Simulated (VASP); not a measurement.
# H (P1) in VASP: single point with PBE

Aim: the single point of H with PBE.

All numbers are computed with VASP 6.6.1; they aren't measurements. Logs are shortened: lines on timing, memory, paths and dates and some standing lists are left out, and cuts for length are marked.

## (1) The cell of the first run

The typed cell holds 27 atoms: a = 7.800 Å, b = 7.800 Å, c = 7.800 Å, α = 90.00°, β = 90.00°, γ = 90.00°.

## (2) Single point, PBE, collinear spin

The input, INCAR:

```
SYSTEM = H
ALGO = Normal ; EDIFF = 1E-6
ENCUT = 500 ; GGA = PE
GGA_COMPAT = .FALSE. ; ISIF = 2
ISMEAR = 0 ; ISPIN = 2
LASPH = .TRUE. ; LCHARG = .FALSE.
LORBIT = 11 ; LREAL = .FALSE.
LWAVE = .FALSE. ; MAGMOM = 0.9 0.9 0.9 0.9 0.9 0.9 0.9 0.9 0.9 0.9 0.9 0.9 0.9 0.9 0.9 0.9 0.9 0.9 0.9 0.9 0.9 0.9 0.9 0.9 0.9 0.9 0.9
NBANDS = 36 ; NELM = 200
PREC = Accurate ; SIGMA = 0.05
```

The input, KPOINTS:

```
k-points
0
G
  1 1 1
  0 0 0
```

The input, POSCAR:

```
H
1.0
    7.8000000000      0.0000000000      0.0000000000
    0.0000000000      7.8000000000      0.0000000000
    0.0000000000      0.0000000000      7.8000000000
H
27
Direct
    0.0012260000      0.0006480000      0.9985930000
    0.0040570000      0.9968090000      0.3334080000
    0.0019280000      0.0014050000      0.6680100000
    0.9979710000      0.3372200000      0.9985930000
    0.9999470000      0.3333890000      0.3333680000
    0.9989610000      0.3365670000      0.6668580000
    0.0020970000      0.6634890000      0.0012850000
    0.9996130000      0.6675510000      0.3338310000
    0.0009650000      0.6665310000      0.6668840000
    0.3336730000      0.0005320000      0.0001700000
    0.3326130000      0.0009530000      0.3316500000
    0.3376120000      0.0018190000      0.6698550000
    0.3331440000      0.3307470000      0.9969510000
    0.3317630000      0.3321010000      0.3325820000
    0.3326170000      0.3346470000      0.6618730000
    0.3367870000      0.6659860000      0.0003380000
    0.3297120000      0.6672000000      0.3304000000
    0.3343780000      0.6672710000      0.6670550000
    0.6663350000      0.9994650000      0.9993670000
    0.6685330000      0.0001890000      0.3338440000
    0.6715850000      0.0002080000      0.6648160000
    0.6621020000      0.3283700000      0.0002590000
    0.6684690000      0.3312240000      0.3309790000
    0.6662910000      0.3336320000      0.6685870000
    0.6664430000      0.6653680000      0.0014030000
    0.6647340000      0.6637190000      0.3310720000
    0.6660060000      0.6658010000      0.6666680000
```

Potentials or basis: VASP PAW PBE potentials, release 64 (H).

On the command line:

```bash
cat potpaw_PBE.64/H/POTCAR > POTCAR
mpirun -np 1 vasp_gam > vasp.out
```

OUTCAR:

```text
SYSTEM = H
   EDIFF = 1E-6
   ENCUT = 500
   GGA = PE
   ISIF = 2
   ISMEAR = 0
   ISPIN = 2
   LASPH = .TRUE.
   LORBIT = 11
   LREAL = .FALSE.
   NELM = 200
   PREC = Accurate

 ion  position               nearest neighbor table
   1  0.001  0.001  0.999-
   2  0.004  0.997  0.333-
   3  0.002  0.001  0.668-
   4  0.998  0.337  0.999-
   5  1.000  0.333  0.333-
   6  0.999  0.337  0.667-
[... 19 lines left out ...]
  26  0.665  0.664  0.331-
  27  0.666  0.666  0.667-

  LATTYP: Found a simple cubic cell.
 ALAT       =     7.8000000000

  Lattice vectors:

 A1 = (   7.8000000000,   0.0000000000,   0.0000000000)
 A2 = (   0.0000000000,   7.8000000000,   0.0000000000)
 A3 = (   0.0000000000,   0.0000000000,   7.8000000000)

Analysis of symmetry for initial positions (statically):
=====================================================================
 Subroutine PRICEL returns:
 Original cell was already a primitive cell.

 Routine SETGRP: Setting up the symmetry group for a
 simple cubic supercell.

 Subroutine GETGRP returns: Found  1 space group operations
 (whereof  1 operations were pure point group operations)
 out of a pool of 48 trial point group operations.

The static configuration has the point symmetry C_1 .

Analysis of symmetry for dynamics (positions and initial velocities):
=====================================================================
 Subroutine PRICEL returns:
 Original cell was already a primitive cell.

 Routine SETGRP: Setting up the symmetry group for a
 simple cubic supercell.

 Subroutine GETGRP returns: Found  1 space group operations
 (whereof  1 operations were pure point group operations)
 out of a pool of 48 trial point group operations.

The dynamic configuration has the point symmetry C_1 .

Analysis of structural, dynamic, and magnetic symmetry:
=====================================================================
 Subroutine PRICEL returns:
 Original cell was already a primitive cell.

 Routine SETGRP: Setting up the symmetry group for a
 simple cubic supercell.

 Subroutine GETGRP returns: Found  1 space group operations
 (whereof  1 operations were pure point group operations)
 out of a pool of 48 trial point group operations.

The overall configuration has the point symmetry C_1 .

 Subroutine INISYM returns: Found  1 space group operations
 (whereof  1 operations are pure point group operations),
 and found     1 'primitive' translations

----------------------------------------------------------------------------------------

                                     Primitive cell

  volume of cell :     474.5520

  direct lattice vectors                    reciprocal lattice vectors
     7.800000000  0.000000000  0.000000000     0.128205128  0.000000000  0.000000000
     0.000000000  7.800000000  0.000000000     0.000000000  0.128205128  0.000000000
     0.000000000  0.000000000  7.800000000     0.000000000  0.000000000  0.128205128

  length of vectors
     7.800000000  7.800000000  7.800000000     0.128205128  0.128205128  0.128205128

  position of ions in fractional coordinates (direct lattice)
     0.001226000  0.000648000  0.998593000
     0.004057000  0.996809000  0.333408000
     0.001928000  0.001405000  0.668010000
     0.997971000  0.337220000  0.998593000
     0.999947000  0.333389000  0.333368000
     0.998961000  0.336567000  0.666858000
[... 19 lines left out ...]
     0.664734000  0.663719000  0.331072000
     0.666006000  0.665801000  0.666668000

  ion indices of the primitive-cell ions
   primitive index   ion index
                 1           1
                 2           2
                 3           3
                 4           4
                 5           5
                 6           6
[... 19 lines left out ...]
                26          26
                27          27

----------------------------------------------------------------------------------------

 KPOINTS: k-points

Automatic generation of k-mesh.
 Grid dimensions read from file:
 generate k-points for:    1    1    1

 Generating k-lattice:

  Cartesian coordinates                     Fractional coordinates (reciprocal lattice)
     0.128205128  0.000000000  0.000000000     1.000000000  0.000000000  0.000000000
     0.000000000  0.128205128  0.000000000     0.000000000  1.000000000  0.000000000
     0.000000000  0.000000000  0.128205128     0.000000000  0.000000000  1.000000000

  Length of vectors
     0.128205128  0.128205128  0.128205128

  Shift w.r.t. Gamma in fractional coordinates (k-lattice)
     0.000000000  0.000000000  0.000000000

 Subroutine IBZKPT returns following result:
 ===========================================

 Found      1 irreducible k-points:

 Following reciprocal coordinates:
            Coordinates               Weight
  0.000000  0.000000  0.000000      1.000000
   k-points           NKPTS =      1   k-points in BZ     NKDIM =      1   number of bands    NBANDS=     36
   number of dos      NEDOS =    301   number of ions     NIONS =     27
   total plane-waves  NPLWV = 216000
   dimension x,y,z NGX =    60 NGY =   60 NGZ =   60
   dimension x,y,z NGXF=   120 NGYF=  120 NGZF=  120
   ions per type =              27
   NGX,Y,Z   is equivalent  to a cutoff of  12.79, 12.79, 12.79 a.u.
   NGXF,Y,Z  is equivalent  to a cutoff of  25.58, 25.58, 25.58 a.u.
 SYSTEM =  H
   PREC   = accura    normal or accurate (medium, high low for compatibility)
   ISTART =      0    job   : 0-new  1-cont  2-samecut
   ICHARG =      2    charge: 1-file 2-atom 10-const
   ISPIN  =      2    spin polarized calculation?
   LNONCOLLINEAR =      F non collinear calculations
   LSORBIT =      F    spin-orbit coupling
   LASPH  =      T    aspherical Exc in radial PAW
   ENCUT  =  500.0 eV  36.75 Ry    6.06 a.u.  14.22 14.22 14.22*2*pi/ulx,y,z
   NELM   =    200;   NELMIN=  2; NELMDL= -5     # of ELM steps
   EDIFF  = 0.1E-05   stopping-criterion for ELM
   LREAL  =      F    real-space projection
   EDIFFG = 0.1E-04   stopping-criterion for IOM
   NSW    =      0    number of steps for IOM
   IBRION =     -1    ionic relax: 0-MD 1-quasi-New 2-CG
   NFREE  =      0    steps in history (QN), initial steepest desc. (CG)
   ISIF   =      2    stress and relaxation
   ISYM   =      2    0-nonsym 1-usesym 2-fastsym
   POTIM  = 0.5000    time-step for ionic-motion
   TEBEG  =    0.0;   TEEND  =   0.0 temperature during run
   PSTRESS=    0.0 pullay stress
   NELECT =      27.0000    total number of electrons
   NUPDOWN=      -1.0000    fix difference up-down
   EMIN   =  10.00;   EMAX   =-10.00  energy-range for DOS
   EFERMI =   0.00;   METHOD = LEGACY
   ISMEAR =     0;   SIGMA  =   0.05  broadening in eV -4-tet -1-fermi 0-gaus
   EFERMI_NEDOS =   21; number of points for ismear=-14 and -15
   IALGO  =     38    algorithm
   IMIX   =      4    mixing-type and parameters
     AMIX     =   0.40;   BMIX     =  1.00
     AMIX_MAG =   1.60;   BMIX_MAG =  1.00
  volume/ion in A,a.u.               =      17.58       118.61
  Fermi-wavevector in a.u.,A,eV,Ry     =   0.629653  1.189872  5.394210  0.396463
  Thomas-Fermi vector in A             =   1.692017
   LORBIT       =     11    0 simple, 1 ext, 2 COOP (PROOUT), +10 PAW based schemes
   GGA     = PE    functional components
   LHFCALC =     F    Hartree Fock is set to
   AEXX    =    0.0000 exact exchange contribution
   IVDW    =     0    specifies the selected vdW correction
   LEPSILON=     F    determine dielectric tensor
   LRPA    =     F    only Hartree local field effects (RPA)
 spin polarized calculation
 Gauss-broadening in eV      SIGMA  =   0.05
  energy-cutoff  :      500.00
  volume of cell :      474.55
 maximum number of plane-waves:      6027
 NGX is ok and might be reduce to    60

 number of electron      27.0000002 magnetization      26.9999984

 Free energy of the ion-electron system (eV)
  ---------------------------------------------------
  ext. energy  EPLUGINS =         0.00000000
  ---------------------------------------------------
  free energy    TOTEN  =       -26.73502783 eV

  energy without entropy =      -26.73502783  energy(sigma->0) =      -26.73502783

 E-fermi :  -4.4661     XC(G=0):   4.9804

 val. band max:       -4.7685561060   @ k =   0.0000   0.0000   0.0000
 cond. band min:       3.2607811385   @ k =   0.0000   0.0000   0.0000
 fundamental gap:      8.0293372445
 Fermi energy:        -4.4661154756

 spin component 1

 k-point     1 :       0.0000    0.0000    0.0000
  band No.  band energies     occupation
      1      -9.0348      1.00000
      2      -7.4777      1.00000
      3      -7.4683      1.00000
      4      -7.4605      1.00000
      5      -7.4542      1.00000
      6      -7.4485      1.00000
[... 17 lines left out ...]
     24      -4.7953      1.00000
     25      -4.7896      1.00000
 Fermi energy:        -4.4661154756

 spin component 2

 k-point     1 :       0.0000    0.0000    0.0000
  band No.  band energies     occupation
      1      14.6310      0.00000
      2      16.7704      0.00000
      3      16.7921      0.00000
      4      16.8927      0.00000
      5      17.0120      0.00000
      6      17.0614      0.00000
[... 17 lines left out ...]
     24      21.6028      0.00000
     25      21.6167      0.00000
 [bands above 25 left out]

------------------------ aborting loop because EDIFF is reached ----------------------------------------

  FORCE on cell =-STRESS in cart. coord.  units (eV):
  Direction    XX          YY          ZZ          XY          YZ          ZX
  --------------------------------------------------------------------------------------
  -------------------------------------------------------------------------------------
  Total        7.6943695      7.6964695      7.6941947      0.0006256     -0.0000529     -0.0008505
  in kB       25.9776469     25.9847372     25.9770570      0.0021123     -0.0001785     -0.0028714
  external PRESSURE =      25.9798137 kB  Pullay stress =       0.0000000 kB

 VOLUME and BASIS-vectors are now :
 -----------------------------------------------------------------------------
  energy-cutoff  :      500.00
  volume of cell :      474.55
      direct lattice vectors                 reciprocal lattice vectors
     7.800000000  0.000000000  0.000000000     0.128205128  0.000000000  0.000000000
     0.000000000  7.800000000  0.000000000     0.000000000  0.128205128  0.000000000
     0.000000000  0.000000000  7.800000000     0.000000000  0.000000000  0.128205128

 POSITION                                       TOTAL-FORCE (eV/Angst)
 -----------------------------------------------------------------------------------
      0.00956      0.00505      7.78903        -0.007494     -0.000824      0.011646
      0.03164      7.77511      2.60058        -0.018161      0.017942     -0.000230
      0.01504      0.01096      5.21048         0.015847      0.002100     -0.011396
      7.78417      2.63032      7.78903        -0.004520     -0.027345      0.008209
      7.79959      2.60043      2.60027         0.000706     -0.007687     -0.003059
      7.79190      2.62522      5.20149         0.001998     -0.014264     -0.004843
[... 19 lines left out ...]
      5.18493      5.17701      2.58236        -0.002459      0.009127      0.016912
      5.19485      5.19325      5.20001         0.008706      0.006960     -0.002790
 -----------------------------------------------------------------------------------
    total drift:                               -0.000039      0.000063      0.000007

  FREE ENERGIE OF THE ION-ELECTRON SYSTEM (eV)
  ---------------------------------------------------
  free  energy   TOTEN  =       -26.7350278266 eV

  energy  without entropy=      -26.7350278266  energy(sigma->0) =      -26.73502783

 total charge

# of ion       s       p       d       tot
------------------------------------------
    1        0.390   0.001   0.000   0.391
    2        0.391   0.001   0.000   0.391
    3        0.391   0.001   0.000   0.391
    4        0.391   0.001   0.000   0.391
    5        0.390   0.001   0.000   0.391
    6        0.391   0.001   0.000   0.391
[... 19 lines left out ...]
   26        0.390   0.001   0.000   0.391
   27        0.390   0.001   0.000   0.391
--------------------------------------------------
tot         10.545   0.019   0.000  10.565

 magnetization (x)

# of ion       s       p       d       tot
------------------------------------------
    1        0.390   0.001   0.000   0.391
    2        0.391   0.001   0.000   0.391
    3        0.391   0.001   0.000   0.391
    4        0.391   0.001   0.000   0.391
    5        0.390   0.001   0.000   0.391
    6        0.391   0.001   0.000   0.391
[... 19 lines left out ...]
   26        0.390   0.001   0.000   0.391
   27        0.390   0.001   0.000   0.391
--------------------------------------------------
tot         10.545   0.019   0.000  10.565
```

Run time: 4.3 min. Hardware: 1 thread of Intel Xeon (Emerald Rapids), shared host; peak memory 0.63 GiB.

What came out:

- Free energy: -26.7350 eV
- Pressure: 2.6 GPa
- Largest force: 0.031 eV/Å
- Net moment: 27.00 μB per cell
- Site moments: H +0.39 μB
- Valence electrons inside the program's atomic spheres: H 0.39

Forces in eV/Å, atoms in the order of the input:
```
H   -0.007 -0.001  0.012
H   -0.018  0.018  0.000
H    0.016  0.002 -0.011
H   -0.005 -0.027  0.008
H    0.001 -0.008 -0.003
H    0.002 -0.014 -0.005
H   -0.001  0.031 -0.004
H   -0.016 -0.012  0.003
H   -0.004  0.015  0.003
H   -0.001 -0.013  0.005
H    0.022 -0.007  0.018
H   -0.001 -0.004 -0.019
H   -0.019  0.013 -0.001
H    0.014  0.011 -0.018
H   -0.001  0.000  0.012
H   -0.012 -0.002 -0.009
H    0.011 -0.003  0.018
H   -0.005  0.006 -0.009
H    0.006 -0.017 -0.001
H   -0.001 -0.015 -0.008
H   -0.007 -0.004  0.007
H    0.017  0.020 -0.002
H   -0.012  0.004  0.018
H   -0.004 -0.003 -0.014
H    0.019 -0.007 -0.014
H   -0.002  0.009  0.017
H    0.009  0.007 -0.003
```

Caveat: the k points lie up to 0.81 Å⁻¹ apart, too coarse for converged energies, forces and pressures; the nearest neighbours stand farther apart than a usual bond.
